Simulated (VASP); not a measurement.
# CdTe (Cm) in VASP: single point with PBEsol

Aim: the single point of CdTe with PBEsol.

Everything below comes from runs of VASP 6.6.1. Logs are shortened: lines on timing, memory, paths and dates and some standing lists are left out, and cuts for length are marked.

### Step 1. The cell of the first run

It takes space group Cm (No. 8, monoclinic). Conventional cell: a = 7.948 Å, b = 4.589 Å, c = 4.589 Å, α = 90.00°, β = 125.26°, γ = 90.00°. Cd (site symmetry m) has 4 Te at 2.75 to 2.87 Å within 3.6 Å. Within 3.6 Å of Te (site symmetry m) lie 4 Cd at 2.75 to 2.87 Å.

### Step 2. Single point, PBEsol, collinear spin, ferromagnetic start

INCAR

```
PREC = Accurate
ENCUT = 500
EDIFF = 1E-6
ISMEAR = -4
SIGMA = 0.05
LREAL = F
LASPH = T
NELM = 200
ALGO = Normal
ISIF = 2
LWAVE = F
LCHARG = F
ISPIN = 2
MAGMOM = 0.2 0.2
LORBIT = 11
GGA = PS
NBANDS = 20
GGA_COMPAT = F
```

KPOINTS

```
regular mesh
0
Gamma
  8 8 8
```

POSCAR

```
CdTe
1.0
    0.0000000000      3.2446715270      3.2446715270
    3.2446715270      0.0000000000      3.2446715270
    3.2446715270      3.2446715270      0.0000000000
Cd Te
1 1
Direct
    0.0000000000      0.0000000000      0.0000000000
    0.7500000000      0.7500000000      0.7663446463
```

Potentials or basis: VASP PAW PBE potentials, release 64 (Cd, Te).

Started as:

```sh
$ cat potpaw_PBE.64/Cd/POTCAR potpaw_PBE.64/Te/POTCAR > POTCAR
$ mpirun -np 1 vasp_std > vasp.out
```

OUTCAR:

```text
PREC = Accurate
   ENCUT = 500
   EDIFF = 1E-6
   ISMEAR = -4
   LREAL = F
   LASPH = T
   NELM = 200
   ISIF = 2
   ISPIN = 2
   LORBIT = 11
   GGA = PS

 ion  position               nearest neighbor table
   1  0.000  0.000  0.000-   2 2.75   2 2.81   2 2.81   2 2.87
   2  0.750  0.750  0.766-   1 2.75   1 2.81   1 2.81   1 2.87

  LATTYP: Found a face centered cubic cell.
 ALAT       =     6.4893430540

  Lattice vectors:

 A1 = (   0.0000000000,   3.2446715270,   3.2446715270)
 A2 = (   3.2446715270,   0.0000000000,   3.2446715270)
 A3 = (   3.2446715270,   3.2446715270,   0.0000000000)

Analysis of symmetry for initial positions (statically):
=====================================================================
 Subroutine PRICEL returns:
 Original cell was already a primitive cell.

 Routine SETGRP: Setting up the symmetry group for a
 face centered cubic supercell.

 Subroutine GETGRP returns: Found  2 space group operations
 (whereof  2 operations were pure point group operations)
 out of a pool of 48 trial point group operations.

The static configuration has the point symmetry C_1h.

Analysis of symmetry for dynamics (positions and initial velocities):
=====================================================================
 Subroutine PRICEL returns:
 Original cell was already a primitive cell.

 Routine SETGRP: Setting up the symmetry group for a
 face centered cubic supercell.

 Subroutine GETGRP returns: Found  2 space group operations
 (whereof  2 operations were pure point group operations)
 out of a pool of 48 trial point group operations.

The dynamic configuration has the point symmetry C_1h.

Analysis of structural, dynamic, and magnetic symmetry:
=====================================================================
 Subroutine PRICEL returns:
 Original cell was already a primitive cell.

 Routine SETGRP: Setting up the symmetry group for a
 face centered cubic supercell.

 Subroutine GETGRP returns: Found  2 space group operations
 (whereof  2 operations were pure point group operations)
 out of a pool of 48 trial point group operations.

The overall configuration has the point symmetry C_1h.

 Subroutine INISYM returns: Found  2 space group operations
 (whereof  2 operations are pure point group operations),
 and found     1 'primitive' translations

----------------------------------------------------------------------------------------

                                     Primitive cell

  volume of cell :      68.3191

  direct lattice vectors                    reciprocal lattice vectors
     0.000000000  3.244671527  3.244671527    -0.154098803  0.154098803  0.154098803
     3.244671527  0.000000000  3.244671527     0.154098803 -0.154098803  0.154098803
     3.244671527  3.244671527  0.000000000     0.154098803  0.154098803 -0.154098803

  length of vectors
     4.588658479  4.588658479  4.588658479     0.266906957  0.266906957  0.266906957

  position of ions in fractional coordinates (direct lattice)
     0.000000000  0.000000000  0.000000000
     0.750000000  0.750000000  0.766344646

  ion indices of the primitive-cell ions
   primitive index   ion index
                 1           1
                 2           2

----------------------------------------------------------------------------------------

 KPOINTS: regular mesh

Automatic generation of k-mesh.
 Grid dimensions read from file:
 generate k-points for:    8    8    8

 Generating k-lattice:

  Cartesian coordinates                     Fractional coordinates (reciprocal lattice)
    -0.019262350  0.019262350  0.019262350     0.125000000  0.000000000  0.000000000
     0.019262350 -0.019262350  0.019262350     0.000000000  0.125000000  0.000000000
     0.019262350  0.019262350 -0.019262350     0.000000000  0.000000000  0.125000000

  Length of vectors
     0.033363370  0.033363370  0.033363370

  Shift w.r.t. Gamma in fractional coordinates (k-lattice)
     0.000000000  0.000000000  0.000000000

 TETIRR: Found    768 inequivalent tetrahedra from     3072

 Subroutine IBZKPT returns following result:
 ===========================================

 Found    150 irreducible k-points:

 Following reciprocal coordinates:
            Coordinates               Weight
  0.000000  0.000000  0.000000      1.000000
  0.125000  0.000000  0.000000      4.000000
  0.000000  0.000000  0.125000      2.000000
  0.125000  0.125000  0.125000      2.000000
  0.250000  0.000000  0.000000      4.000000
  0.000000  0.000000  0.250000      2.000000
[... 16 lines left out ...]
  0.375000  0.125000  0.000000      4.000000
  0.000000  0.375000  0.125000      4.000000
 [... further k-points ...]
   k-points           NKPTS =    150   k-points in BZ     NKDIM =    150   number of bands    NBANDS=     20
   number of dos      NEDOS =    301   number of ions     NIONS =      2
   total plane-waves  NPLWV =  46656
   dimension x,y,z NGX =    36 NGY =   36 NGZ =   36
   dimension x,y,z NGXF=    72 NGYF=   72 NGZF=   72
   ions per type =               1   1
   NGX,Y,Z   is equivalent  to a cutoff of  13.04, 13.04, 13.04 a.u.
   NGXF,Y,Z  is equivalent  to a cutoff of  26.09, 26.09, 26.09 a.u.
 SYSTEM =  unknown system
   PREC   = accura    normal or accurate (medium, high low for compatibility)
   ISTART =      0    job   : 0-new  1-cont  2-samecut
   ICHARG =      2    charge: 1-file 2-atom 10-const
   ISPIN  =      2    spin polarized calculation?
   LNONCOLLINEAR =      F non collinear calculations
   LSORBIT =      F    spin-orbit coupling
   LASPH  =      T    aspherical Exc in radial PAW
   ENCUT  =  500.0 eV  36.75 Ry    6.06 a.u.   8.37  8.37  8.37*2*pi/ulx,y,z
   NELM   =    200;   NELMIN=  2; NELMDL= -5     # of ELM steps
   EDIFF  = 0.1E-05   stopping-criterion for ELM
   LREAL  =      F    real-space projection
   EDIFFG = 0.1E-04   stopping-criterion for IOM
   NSW    =      0    number of steps for IOM
   IBRION =     -1    ionic relax: 0-MD 1-quasi-New 2-CG
   NFREE  =      0    steps in history (QN), initial steepest desc. (CG)
   ISIF   =      2    stress and relaxation
   ISYM   =      2    0-nonsym 1-usesym 2-fastsym
   POTIM  = 0.5000    time-step for ionic-motion
   TEBEG  =    0.0;   TEEND  =   0.0 temperature during run
   PSTRESS=    0.0 pullay stress
   NELECT =      18.0000    total number of electrons
   NUPDOWN=      -1.0000    fix difference up-down
   EMIN   =  10.00;   EMAX   =-10.00  energy-range for DOS
   EFERMI =   0.00;   METHOD = LEGACY
   ISMEAR =    -4;   SIGMA  =   0.05  broadening in eV -4-tet -1-fermi 0-gaus
   EFERMI_NEDOS =   21; number of points for ismear=-14 and -15
   IALGO  =     38    algorithm
   IMIX   =      4    mixing-type and parameters
     AMIX     =   0.40;   BMIX     =  1.00
     AMIX_MAG =   1.60;   BMIX_MAG =  1.00
  volume/ion in A,a.u.               =      34.16       230.52
  Fermi-wavevector in a.u.,A,eV,Ry     =   1.049506  1.983279 14.986312  1.101463
  Thomas-Fermi vector in A             =   2.184471
   LORBIT       =     11    0 simple, 1 ext, 2 COOP (PROOUT), +10 PAW based schemes
   GGA     = PS    functional components
   LHFCALC =     F    Hartree Fock is set to
   AEXX    =    0.0000 exact exchange contribution
   IVDW    =     0    specifies the selected vdW correction
   LEPSILON=     F    determine dielectric tensor
   LRPA    =     F    only Hartree local field effects (RPA)
 spin polarized calculation
 Fermi weights with tetrahedron method witout Bloechl corrections
  energy-cutoff  :      500.00
  volume of cell :       68.32
 maximum number of plane-waves:      1759
 NGX is ok and might be reduce to    36
   NGX = 17   NGY = 17   NGZ = 17

 number of electron      17.9999997 magnetization       0.0001451

 number of electron      17.9999997 magnetization      -0.0000581

 Free energy of the ion-electron system (eV)
  ---------------------------------------------------
  ext. energy  EPLUGINS =         0.00000000
  ---------------------------------------------------
  free energy    TOTEN  =        -5.47685319 eV

  energy without entropy =       -5.47685319  energy(sigma->0) =       -5.47685319

 E-fermi :   2.2658     XC(G=0):  -8.7642

 val. band max:        2.2300490495   @ k =   0.0000   0.0000   0.0000
 cond. band min:       2.8312473291   @ k =   0.0000   0.0000   0.0000
 fundamental gap:      0.6011982796
 Fermi energy:         2.2657779838

 spin component 1

 k-point     1 :       0.0000    0.0000    0.0000
  band No.  band energies     occupation
      1      -9.0209      1.00000
      2      -6.1049      1.00000
      3      -6.0737      1.00000
      4      -6.0382      1.00000
      5      -5.8105      1.00000
      6      -5.8091      1.00000
[... 12 lines left out ...]
     19      12.2344      0.00000
     20      14.4719      0.00000

 k-point     2 :       0.1250    0.0000    0.0000
  band No.  band energies     occupation
      1      -8.9620      1.00000
      2      -6.0906      1.00000
      3      -6.0467      1.00000
      4      -6.0133      1.00000
      5      -5.8115      1.00000
      6      -5.8096      1.00000
[... 12 lines left out ...]
     19      13.4452      0.00000
     20      15.5559      0.00000

 k-point     3 :       0.0000    0.0000    0.1250
  band No.  band energies     occupation
      1      -8.9639      1.00000
      2      -6.0945      1.00000
      3      -6.0652      1.00000
      4      -5.9942      1.00000
      5      -5.8109      1.00000
      6      -5.8088      1.00000
[... 12 lines left out ...]
     19      13.4450      0.00000
     20      15.5394      0.00000

 k-point     4 :       0.1250    0.1250    0.1250
  band No.  band energies     occupation
      1      -8.9601      1.00000
      2      -6.0639      1.00000
      3      -6.0598      1.00000
      4      -6.0228      1.00000
      5      -5.8120      1.00000
      6      -5.8112      1.00000
[... 429 lines left out ...]
 k-point    23 :       0.3750    0.1250    0.0000
  band No.  band energies     occupation
      1      -8.6850      1.00000
      2      -6.0231      1.00000
      3      -5.9963      1.00000
      4      -5.8346      1.00000
      5      -5.7986      1.00000
      6      -5.6655      1.00000
[... 12 lines left out ...]
     19      15.7928      0.00000
     20      16.1884      0.00000

 k-point    24 :       0.0000    0.3750    0.1250
  band No.  band energies     occupation
      1      -8.6844      1.00000
      2      -6.0205      1.00000
      3      -5.9934      1.00000
      4      -5.8273      1.00000
      5      -5.8018      1.00000
      6      -5.6713      1.00000
[... 12 lines left out ...]
     19      15.8024      0.00000
     20      16.2027      0.00000

 [... further k-points ...]

 spin component 2

 k-point     1 :       0.0000    0.0000    0.0000
  band No.  band energies     occupation
      1      -9.0209      1.00000
      2      -6.1050      1.00000
      3      -6.0738      1.00000
      4      -6.0383      1.00000
      5      -5.8105      1.00000
      6      -5.8092      1.00000
[... 12 lines left out ...]
     19      12.2344      0.00000
     20      14.4716      0.00000

 k-point     2 :       0.1250    0.0000    0.0000
  band No.  band energies     occupation
      1      -8.9620      1.00000
      2      -6.0907      1.00000
      3      -6.0468      1.00000
      4      -6.0134      1.00000
      5      -5.8115      1.00000
      6      -5.8097      1.00000
[... 12 lines left out ...]
     19      13.4452      0.00000
     20      15.5557      0.00000

 k-point     3 :       0.0000    0.0000    0.1250
  band No.  band energies     occupation
      1      -8.9639      1.00000
      2      -6.0945      1.00000
      3      -6.0653      1.00000
      4      -5.9943      1.00000
      5      -5.8109      1.00000
      6      -5.8089      1.00000
[... 12 lines left out ...]
     19      13.4450      0.00000
     20      15.5392      0.00000

 k-point     4 :       0.1250    0.1250    0.1250
  band No.  band energies     occupation
      1      -8.9601      1.00000
      2      -6.0640      1.00000
      3      -6.0599      1.00000
      4      -6.0229      1.00000
      5      -5.8121      1.00000
      6      -5.8113      1.00000
[... 429 lines left out ...]
 k-point    23 :       0.3750    0.1250    0.0000
  band No.  band energies     occupation
      1      -8.6850      1.00000
      2      -6.0232      1.00000
      3      -5.9964      1.00000
      4      -5.8347      1.00000
      5      -5.7987      1.00000
      6      -5.6655      1.00000
[... 12 lines left out ...]
     19      15.7928      0.00000
     20      16.1884      0.00000

 k-point    24 :       0.0000    0.3750    0.1250
  band No.  band energies     occupation
      1      -8.6844      1.00000
      2      -6.0206      1.00000
      3      -5.9935      1.00000
      4      -5.8274      1.00000
      5      -5.8019      1.00000
      6      -5.6713      1.00000
[... 12 lines left out ...]
     19      15.8024      0.00000
     20      16.2027      0.00000

 [... further k-points ...]
[... 5 lines left out ...]
  --------------------------------------------------------------------------------------
  -------------------------------------------------------------------------------------
  Total        0.0989810      0.0989810      0.1188276      0.0464919      0.3143336      0.3143336
  in kB        2.3212415      2.3212415      2.7866708      1.0902986      7.3715554      7.3715552
  external PRESSURE =       2.4763846 kB  Pullay stress =       0.0000000 kB

 VOLUME and BASIS-vectors are now :
 -----------------------------------------------------------------------------
  energy-cutoff  :      500.00
  volume of cell :       68.32
      direct lattice vectors                 reciprocal lattice vectors
     0.000000000  3.244671527  3.244671527    -0.154098803  0.154098803  0.154098803
     3.244671527  0.000000000  3.244671527     0.154098803 -0.154098803  0.154098803
     3.244671527  3.244671527  0.000000000     0.154098803  0.154098803 -0.154098803

 POSITION                                       TOTAL-FORCE (eV/Angst)
 -----------------------------------------------------------------------------------
      0.00000      0.00000      0.00000         0.238361      0.238361      0.042139
      4.92004      4.92004      4.86701        -0.238361     -0.238361     -0.042139
 -----------------------------------------------------------------------------------
    total drift:                               -0.000007     -0.000007      0.000004

  FREE ENERGIE OF THE ION-ELECTRON SYSTEM (eV)
  ---------------------------------------------------
  free  energy   TOTEN  =        -5.4768531853 eV

  energy  without entropy=       -5.4768531853  energy(sigma->0) =       -5.47685319

 total charge

# of ion       s       p       d       tot
------------------------------------------
    1        0.474   0.318   9.527  10.319
    2        1.353   2.045   0.021   3.419
--------------------------------------------------
tot          1.827   2.362   9.549  13.737

 magnetization (x)

# of ion       s       p       d       tot
------------------------------------------
    1       -0.000   0.000  -0.000  -0.000
    2       -0.000  -0.000   0.000  -0.000
--------------------------------------------------
tot         -0.000   0.000  -0.000  -0.000
```

Run time: 10 min. Hardware: 1 thread of AMD EPYC 7R43 (Zen 3), shared host; peak memory 0.43 GiB.

Results:

* Free energy: -5.4769 eV
* Pressure: 0.2 GPa
* Largest force: 0.340 eV/Å
* Band gap on the k mesh: 0.60 eV, direct
* Net moment: 0.00 μB per cell
* Valence electrons inside the program's atomic spheres: Cd 10.32; Te 3.42

Forces in eV/Å, atoms in the order of the input:
```
Cd   0.238  0.238  0.042
Te  -0.238 -0.238 -0.042
```

Caveat: the PAW data sets were made with another functional, which shifts forces and pressure a little; spin-orbit coupling is left out, which moves the levels of the heavy elements.
